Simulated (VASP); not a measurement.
# HoF2 (P4/mmm) in VASP: a series of runs, part 2 of 2

VASP 6.6.1.

## (4) Relaxation of cell and atoms, PBE

This run uses another cell than the first one, of 13.72 Å³/atom.

Contents of INCAR:

```
ALGO = Normal
EDIFF = 1E-7
EDIFFG = -0.04
ENCUT = 600
GGA = PE
GGA_COMPAT = False
IBRION = 2
ISIF = 3
ISMEAR = 0
LASPH = True
LCHARG = False
LMAXMIX = 6
LREAL = False
LWAVE = False
NELM = 200
NELMIN = 4
NSW = 90
PREC = Accurate
SIGMA = 0.1
```

Contents of KPOINTS:

```
k-points
0
Gamma
  6 6 6
```

Contents of POSCAR:

```
HoF2
1.0
    3.6555346292      0.0000000000      0.0000000000
    0.0000000000      3.6555346292      0.0000000000
    0.0000000000      0.0000000000      3.0800436646
Ho F
1 2
Direct
    0.0000000000      0.0000000000      0.5000000000
    0.0000000000      0.5000000000      0.0000000000
    0.5000000000      0.0000000000      0.0000000000
```

Potentials or basis: VASP PAW PBE potentials, release 64 (Ho_3, F), 4f in core.

On the command line:

```
$ cat potpaw_PBE.64/Ho_3/POTCAR potpaw_PBE.64/F/POTCAR > POTCAR
$ mpirun -np 1 vasp_std > vasp.out
```

OUTCAR:

```text
EDIFF = 1E-7
   EDIFFG = -0.04
   ENCUT = 600
   GGA = PE
   IBRION = 2
   ISIF = 3
   ISMEAR = 0
   LASPH = True
   LREAL = False
   NELM = 200
   NELMIN = 4
   NSW = 90
   PREC = Accurate

 ion  position               nearest neighbor table
   1  0.000  0.000  0.500-   2 2.39   3 2.39   2 2.39   3 2.39   2 2.39   2 2.39   3 2.39   3 2.39

   2  0.000  0.500  0.000-   1 2.39   1 2.39   1 2.39   1 2.39
   3  0.500  0.000  0.000-   1 2.39   1 2.39   1 2.39   1 2.39

  LATTYP: Found a simple tetragonal cell.
 ALAT       =     3.6555346292
 C/A-ratio  =     0.8425699595

  Lattice vectors:

 A1 = (   3.6555346292,   0.0000000000,   0.0000000000)
 A2 = (   0.0000000000,   3.6555346292,   0.0000000000)
 A3 = (   0.0000000000,   0.0000000000,   3.0800436646)

Analysis of symmetry for initial positions (statically):
=====================================================================
 Subroutine PRICEL returns:
 Original cell was already a primitive cell.

 Routine SETGRP: Setting up the symmetry group for a
 simple tetragonal supercell.

 Subroutine GETGRP returns: Found 16 space group operations
 (whereof 16 operations were pure point group operations)
 out of a pool of 16 trial point group operations.

The static configuration has the point symmetry D_4h.

Analysis of symmetry for dynamics (positions and initial velocities):
=====================================================================
 Subroutine PRICEL returns:
 Original cell was already a primitive cell.

 Routine SETGRP: Setting up the symmetry group for a
 simple tetragonal supercell.

 Subroutine GETGRP returns: Found 16 space group operations
 (whereof 16 operations were pure point group operations)
 out of a pool of 16 trial point group operations.

The dynamic configuration has the point symmetry D_4h.

 Subroutine INISYM returns: Found 16 space group operations
 (whereof 16 operations are pure point group operations),
 and found     1 'primitive' translations

----------------------------------------------------------------------------------------

                                     Primitive cell

  volume of cell :      41.1584

  direct lattice vectors                    reciprocal lattice vectors
     3.655534629  0.000000000  0.000000000     0.273557797  0.000000000  0.000000000
     0.000000000  3.655534629  0.000000000     0.000000000  0.273557797  0.000000000
     0.000000000  0.000000000  3.080043665     0.000000000  0.000000000  0.324670722

  length of vectors
     3.655534629  3.655534629  3.080043665     0.273557797  0.273557797  0.324670722

  position of ions in fractional coordinates (direct lattice)
     0.000000000  0.000000000  0.500000000
     0.000000000  0.500000000  0.000000000
     0.500000000  0.000000000  0.000000000

  ion indices of the primitive-cell ions
   primitive index   ion index
                 1           1
                 2           2
                 3           3

----------------------------------------------------------------------------------------

 KPOINTS: k-points

Automatic generation of k-mesh.
 Grid dimensions read from file:
 generate k-points for:    6    6    6

 Generating k-lattice:

  Cartesian coordinates                     Fractional coordinates (reciprocal lattice)
     0.045592966  0.000000000  0.000000000     0.166666667  0.000000000  0.000000000
[... 55 lines left out ...]
   LSORBIT =      F    spin-orbit coupling
   LASPH  =      T    aspherical Exc in radial PAW
   ENCUT  =  600.0 eV  44.10 Ry    6.64 a.u.   7.30  7.30  6.15*2*pi/ulx,y,z
   NELM   =    200;   NELMIN=  4; NELMDL= -5     # of ELM steps
   EDIFF  = 0.1E-06   stopping-criterion for ELM
   LREAL  =      F    real-space projection
   EDIFFG = -.4E-01   stopping-criterion for IOM
   NSW    =     90    number of steps for IOM
   IBRION =      2    ionic relax: 0-MD 1-quasi-New 2-CG
   NFREE  =      1    steps in history (QN), initial steepest desc. (CG)
   ISIF   =      3    stress and relaxation
   ISYM   =      2    0-nonsym 1-usesym 2-fastsym
   POTIM  = 0.5000    time-step for ionic-motion
   TEBEG  =    0.0;   TEEND  =   0.0 temperature during run
   PSTRESS=    0.0 pullay stress
   NELECT =      23.0000    total number of electrons
   NUPDOWN=      -1.0000    fix difference up-down
   EMIN   =  10.00;   EMAX   =-10.00  energy-range for DOS
   EFERMI =   0.00;   METHOD = LEGACY
   ISMEAR =     0;   SIGMA  =   0.10  broadening in eV -4-tet -1-fermi 0-gaus
   EFERMI_NEDOS =   21; number of points for ismear=-14 and -15
   IALGO  =     38    algorithm
   IMIX   =      4    mixing-type and parameters
     AMIX     =   0.40;   BMIX     =  1.00
     AMIX_MAG =   1.60;   BMIX_MAG =  1.00
  volume/ion in A,a.u.               =      13.72        92.58
  Fermi-wavevector in a.u.,A,eV,Ry     =   1.348439  2.548180 24.739297  1.818287
  Thomas-Fermi vector in A             =   2.476108
   LORBIT       =      0    0 simple, 1 ext, 2 COOP (PROOUT), +10 PAW based schemes
   GGA     = PE    functional components
   LHFCALC =     F    Hartree Fock is set to
   AEXX    =    0.0000 exact exchange contribution
   IVDW    =     0    specifies the selected vdW correction
   LEPSILON=     F    determine dielectric tensor
   LRPA    =     F    only Hartree local field effects (RPA)
 conjugate gradient relaxation of ions
 non-spin polarized calculation
 Gauss-broadening in eV      SIGMA  =   0.10
  energy-cutoff  :      600.00
  volume of cell :       41.16
 maximum number of plane-waves:      1400
 NGX is ok and might be reduce to    30

--------------------------------------- Ionic step        1  -------------------------------------------

 number of electron      22.9999980 magnetization

 Free energy of the ion-electron system (eV)
  ---------------------------------------------------
  ext. energy  EPLUGINS =         0.00000000
  ---------------------------------------------------
  free energy    TOTEN  =       -17.68605688 eV

  energy without entropy =      -17.68439852  energy(sigma->0) =      -17.68522770

------------------------ aborting loop because EDIFF is reached ----------------------------------------

  FORCE on cell =-STRESS in cart. coord.  units (eV):
  Direction    XX          YY          ZZ          XY          YZ          ZX
  --------------------------------------------------------------------------------------
  -------------------------------------------------------------------------------------
  Total        0.2612090      0.2612090      0.2092318      0.0000000     -0.0000000      0.0000000
  in kB       10.1681055     10.1681055      8.1447862      0.0000000     -0.0000000      0.0000000
  external PRESSURE =       9.4936657 kB  Pullay stress =       0.0000000 kB
[... 61 lines left out ...]
--------------------------------------- Ionic step        3  -------------------------------------------

 number of electron      22.9999981 magnetization

 Free energy of the ion-electron system (eV)
  ---------------------------------------------------
  ext. energy  EPLUGINS =         0.00000000
  ---------------------------------------------------
  free energy    TOTEN  =       -17.68715821 eV

  energy without entropy =      -17.68551758  energy(sigma->0) =      -17.68633790

 E-fermi :   5.9602     XC(G=0): -10.5672

 val. band max:        5.9432067953   @ k =   0.5000   0.0000   0.1667
 cond. band min:       5.9966411348   @ k =   0.5000   0.5000   0.1667
 fundamental gap:      0.0534343395
 Fermi energy:         5.9602448756

 k-point     1 :       0.0000    0.0000    0.0000
  band No.  band energies     occupation
      1     -21.6509      2.00000
      2     -20.8640      2.00000
      3     -20.2132      2.00000
      4     -20.2132      2.00000
      5     -19.6504      2.00000
      6      -3.1795      2.00000
      7      -3.1795      2.00000
      8      -2.4563      2.00000
      9      -2.1944      2.00000
     10      -1.4313      2.00000
     11      -1.4313      2.00000
     12       3.2324      2.00000
     13       5.1902      2.00000
     14       6.4660      0.00000
[... 401 lines left out ...]
      2     -21.6718      2.00000
      3     -20.0469      2.00000
      4     -19.7923      2.00000
      5     -19.4607      2.00000
      6      -3.6752      2.00000
      7      -3.5595      2.00000
      8      -2.9355      2.00000
      9      -2.8368      2.00000
     10      -2.3187      2.00000
     11      -2.0893      2.00000
     12       7.4371      0.00000
     13       7.8360      0.00000
     14       8.4751      0.00000
     15       9.4585      0.00000

 [... further k-points ...]

------------------------ aborting loop because EDIFF is reached ----------------------------------------

  FORCE on cell =-STRESS in cart. coord.  units (eV):
  Direction    XX          YY          ZZ          XY          YZ          ZX
  --------------------------------------------------------------------------------------
  -------------------------------------------------------------------------------------
  Total        0.0356922      0.0356922     -0.0716548      0.0000000      0.0000000      0.0000000
  in kB        1.3770631      1.3770631     -2.7645622      0.0000000      0.0000000      0.0000000
  external PRESSURE =      -0.0034787 kB  Pullay stress =       0.0000000 kB
[... 18 lines left out ...]
  FREE ENERGIE OF THE ION-ELECTRON SYSTEM (eV)
  ---------------------------------------------------
  free  energy   TOTEN  =       -17.6871582098 eV

  energy  without entropy=      -17.6855175805  energy(sigma->0) =      -17.68633790

 reached required accuracy - stopping structural energy minimisation
```

OSZICAR:

```text
N       E                     dE             d eps       ncg     rms          rms(c)
DAV:   1     0.240618254156E+03    0.24062E+03   -0.12453E+04  1360   0.172E+03
DAV:   2    -0.136033433476E+00   -0.24075E+03   -0.23540E+03  1914   0.484E+02
DAV:   3    -0.181257637294E+02   -0.17990E+02   -0.17901E+02  1754   0.128E+02
DAV:   4    -0.187026623085E+02   -0.57690E+00   -0.55933E+00  1557   0.184E+01
[... 24 lines left out ...]
DAV:   4    -0.176871577455E+02    0.27700E-04   -0.10514E-04  2002   0.138E-01    0.276E-02
DAV:   5    -0.176871583929E+02   -0.64743E-06   -0.21553E-05  1809   0.448E-02    0.695E-03
DAV:   6    -0.176871580585E+02    0.33445E-06   -0.46424E-06  1897   0.235E-02    0.155E-03
DAV:   7    -0.176871581982E+02   -0.13970E-06   -0.99943E-08   938   0.351E-03    0.672E-04
DAV:   8    -0.176871582098E+02   -0.11685E-07   -0.13226E-08   663   0.197E-03
   3 F= -.17687158E+02 E0= -.17686338E+02  d E =-.110133E-02
```

Run time: 31 s. Hardware: 1 thread of Intel Xeon 6975P-C (Granite Rapids), shared host; peak memory 0.19 GiB.

What came out:

| Property | Result |
| --- | --- |
| Free energy | -17.6872 eV |
| Relaxed volume | 13.84 Å³/atom |
| Relaxed cell | a = 3.667 Å, b = 3.667 Å, c = 3.088 Å, α = 90.00°, β = 90.00°, γ = 90.00° |
| Space group after relaxing (to 0.1 Å) | P4/mmm (No. 123) |
| Energy gained by relaxing | 0.4 meV/atom |
| Ionic steps | 3 |
| Pressure after relaxing | 0.0 GPa |
| Band gap on the k mesh | zero (an odd number of electrons rules out a gap without spin polarisation) |

Stress tensor (GPa, compression positive):
```
 0.14  0.00  0.00
 0.00  0.14  0.00
 0.00  0.00 -0.28
```

Step by step:
| step | energy change (eV) | largest force (eV/Å) | pressure (GPa) | volume (Å³) |
| --- | --- | --- | --- | --- |
| 1 | 0.0000 | 0.0000 | 0.95 | 41.16 |
| 2 | -0.0010 | 0.0000 | -0.36 | 41.64 |
| 3 | -0.0011 | 0.0000 | 0.00 | 41.53 |

Final structure:
```yaml
crystal:
  lattice:
    - [3.66718, 0.00000, 0.00000]
    - [0.00000, 3.66718, 0.00000]
    - [0.00000, 0.00000, 3.08791]
  atoms:
    - { symbol: Ho, position: [0.00000, 0.00000, 0.50000] }
    - { symbol: F, position: [0.00000, 0.50000, 0.00000] }
    - { symbol: F, position: [0.50000, 0.00000, 0.00000] }
```

Caveat: spin-orbit coupling is left out, which moves the levels of the heavy elements; the 4f electrons are frozen in the core, so they carry no moment and show no levels; an odd number of electrons without spin polarisation forces a metal; a magnetic or distorted state may lie lower; the run has no spin polarisation.

## (5) Single point, PBE

This run uses another cell than the first one, of 14.08 Å³/atom.

Contents of INCAR:

```
SYSTEM = HoF2
PREC     = Accurate       ! precision mode
ENCUT    = 600            ! plane-wave cutoff, eV
EDIFF    = 1E-6           ! SCF threshold, eV
ISMEAR   = 0              ! smearing method
SIGMA    = 0.1            ! smearing width, eV
LREAL    = .False.        ! projectors in reciprocal space
LASPH    = .True.         ! aspherical terms in the spheres
NELM     = 200            ! most SCF steps
ALGO     = Normal         ! electronic algorithm
ISIF     = 2              ! what is computed and relaxed
LWAVE    = .False.        ! write WAVECAR
LCHARG   = .True.         ! write CHGCAR
GGA      = PE             ! functional
LELF     = .True.         ! ELF
LVHAR    = .True.       
NBANDS   = 18             ! bands
GGA_COMPAT= .False.      
LMAXMIX  = 6              ! l up to which the mixer works
```

Contents of KPOINTS:

```
regular mesh
0
Gamma
  12 12 16
  0 0 0
```

Contents of POSCAR:

```
HoF2
1.0
    3.7497772858      0.0000000000      0.0000000000
    0.0000000000      3.7497772858      0.0000000000
    0.0000000000      0.0000000000      3.0033749770
Ho F
1 2
Direct
    0.0000000000      0.0000000000      0.5000000000
    0.0000000000      0.5000000000      0.0000000000
    0.5000000000      0.0000000000      0.0000000000
```

On the command line:

```
$ cat potpaw_PBE.64/Ho_3/POTCAR potpaw_PBE.64/F/POTCAR > POTCAR
$ mpirun -np 1 vasp_std > vasp.out
```

It took 74 s on 1 thread of Intel Xeon 6975P-C (Granite Rapids), shared host; peak memory 0.33 GiB.

The run converged. Its results:

* Free energy: -17.6768 eV
* Pressure: 0.2 GPa
* Band gap on the k mesh: zero (an odd number of electrons rules out a gap without spin polarisation)

Stress tensor (GPa, compression positive):
```
-0.07  0.00  0.00
 0.00 -0.07  0.00
 0.00  0.00  0.81
```

Levels at points of the mesh, in eV from the Fermi level:
| k point | band 8 | band 9 | band 10 | band 11 | band 12 | band 13 | band 14 | band 15 |
| --- | --- | --- | --- | --- | --- | --- | --- | --- |
| (0.00, 0.00, 0.00) | -8.36 | -8.15 | -7.60 | -7.60 | -2.67 | -0.96 | 0.74 | 1.78 |
| (0.50, 0.00, 0.00) | -8.65 | -8.50 | -8.45 | -8.24 | -1.12 | 0.84 | 1.71 | 2.33 |
| (0.50, 0.50, 0.00) | -8.76 | -8.76 | -8.35 | -7.06 | 0.11 | 0.64 | 4.79 | 5.35 |
| (0.00, 0.00, 0.50) | -10.33 | -9.89 | -7.54 | -7.54 | 1.66 | 2.76 | 3.57 | 4.34 |
| (0.50, 0.00, 0.50) | -9.00 | -8.61 | -8.33 | -8.06 | 1.31 | 1.75 | 3.19 | 3.78 |
| (0.50, 0.50, 0.50) | -8.94 | -8.94 | -7.94 | -6.97 | -1.12 | 1.26 | 1.26 | 3.36 |

Caveat: spin-orbit coupling is left out, which moves the levels of the heavy elements; the 4f electrons are frozen in the core, so they carry no moment and show no levels; an odd number of electrons without spin polarisation forces a metal; a magnetic or distorted state may lie lower; the run has no spin polarisation.

## (6) Relaxation of cell and atoms, PBE

Contents of INCAR:

```
ALGO = Normal
EDIFF = 1E-7
EDIFFG = -0.01
ENCUT = 600
GGA = PE
GGA_COMPAT = False
IBRION = 2
ISIF = 3
ISMEAR = 0
LASPH = True
LCHARG = False
LMAXMIX = 6
LREAL = False
LWAVE = False
NELM = 200
NELMIN = 4
NSW = 100
PREC = Accurate
SIGMA = 0.1
```

Contents of KPOINTS:

```
k-points
0
Gamma
  12 12 16
```

Contents of POSCAR:

```
HoF2
1.0
    3.6773172771      0.0000000000      0.0000000000
    0.0000000000      3.6773172771      0.0000000000
    0.0000000000      0.0000000000      3.0678969618
Ho F
1 2
Direct
    0.0000000000      0.0000000000      0.5000000000
    0.0000000000      0.5000000000      0.0000000000
    0.5000000000      0.0000000000      0.0000000000
```

Potentials or basis: VASP PAW PBE potentials, release 64 (Ho_3, F), 4f in core.

On the command line:

```
$ cat potpaw_PBE.64/Ho_3/POTCAR potpaw_PBE.64/F/POTCAR > POTCAR
$ mpirun -np 1 vasp_std > vasp.out
```

Run time: 3.3 min. Hardware: 1 thread of Intel Xeon 6975P-C (Granite Rapids), shared host; peak memory 0.33 GiB.

It converged, with:

| Item | Value |
| --- | --- |
| Free energy | -17.6768 eV |
| Relaxed volume | 13.90 Å³/atom |
| Relaxed cell | a = 3.682 Å, b = 3.682 Å, c = 3.076 Å, α = 90.00°, β = 90.00°, γ = 90.00° |
| Space group after relaxing (to 0.1 Å) | P4/mmm (No. 123) |
| Energy gained by relaxing | 0.1 meV/atom |
| Ionic steps | 3 |
| Pressure after relaxing | 0.0 GPa |
| Band gap on the k mesh | zero (an odd number of electrons rules out a gap without spin polarisation) |

Step by step:
| step | energy change (eV) | largest force (eV/Å) | pressure (GPa) | volume (Å³) |
| --- | --- | --- | --- | --- |
| 1 | 0.0000 | 0.0000 | 0.53 | 41.49 |
| 2 | -0.0004 | 0.0000 | -0.14 | 41.76 |
| 3 | -0.0004 | 0.0000 | 0.02 | 41.71 |

Final structure:
```yaml
crystal:
  lattice:
    - [3.68245, 0.00000, 0.00000]
    - [0.00000, 3.68245, 0.00000]
    - [0.00000, 0.00000, 3.07608]
  atoms:
    - { symbol: Ho, position: [0.00000, 0.00000, 0.50000] }
    - { symbol: F, position: [0.00000, 0.50000, 0.00000] }
    - { symbol: F, position: [0.50000, 0.00000, 0.00000] }
```

Levels at points of the mesh, in eV from the Fermi level:
```tsv
k point	band 7	band 8	band 9	band 10	band 11	band 12	band 13	band 14	band 15
(0.00, 0.00, 0.00)	-9.13	-8.40	-8.14	-7.41	-7.41	-2.71	-0.82	0.54	2.07
(0.50, 0.00, 0.00)	-8.88	-8.58	-8.39	-8.32	-8.25	-0.91	0.86	1.82	2.38
(0.50, 0.50, 0.00)	-10.10	-8.85	-8.85	-8.09	-6.84	0.52	0.59	4.91	5.26
(0.00, 0.00, 0.50)	-10.26	-10.26	-9.76	-7.38	-7.38	1.27	2.90	3.33	4.60
(0.50, 0.00, 0.50)	-9.81	-8.87	-8.53	-8.26	-7.96	1.33	2.04	2.87	3.67
(0.50, 0.50, 0.50)	-9.21	-8.80	-8.80	-7.74	-6.77	-1.31	1.56	1.56	3.61
```

Caveat: spin-orbit coupling is left out, which moves the levels of the heavy elements; the 4f electrons are frozen in the core, so they carry no moment and show no levels; an odd number of electrons without spin polarisation forces a metal; a magnetic or distorted state may lie lower; the run has no spin polarisation. Spin polarisation is off, so any magnetic state and its effect on volume and gap are missing.

## (7) Overview

```csv
task,cell,k mesh,gap on the mesh (eV),pressure (GPa),relaxed volume (Å³/atom)
single point,"a = 3.677, b = 3.677, c = 3.068 Å, 3 atoms, atomic positions A",6 × 6 × 6,none,0.3,-
single point,"a = 4.780 Å, angles 114.5, 114.5, 99.8°, 6 atoms, atomic positions B",4 × 4 × 4,none,0.6,-
relaxation of cell and atoms,"relaxed from a = 3.656, b = 3.656, c = 3.080 Å, 3 atoms, atomic positions A",6 × 6 × 6,none,0.0,13.84
single point,"a = 3.750, b = 3.750, c = 3.003 Å, 3 atoms, atomic positions A",12 × 12 × 16,none,0.2,-
relaxation of cell and atoms,"relaxed from a = 3.677, b = 3.677, c = 3.068 Å, 3 atoms, atomic positions A",12 × 12 × 16,none,0.0,13.90
```

Alike in all rows: level PBE; potentials or basis VASP PAW PBE potentials, release 64 (Ho_3, F), 4f in core; no spin polarisation; cutoff (eV) 600; smearing gaussian 0.1 eV.

Caveats: some runs use coarse meshes; spin-orbit coupling is left out, which moves the levels of the heavy elements; the 4f electrons are frozen in the core, so they carry no moment and show no levels; the run has no spin polarisation; an odd number of electrons without spin polarisation forces a metal (at least some runs); a magnetic or distorted state may lie lower (at least some runs).

Absolute energies hang on the potentials; compare differences alone.

The gap in the log of VASP goes by the Fermi energy; the results here count the filled bands.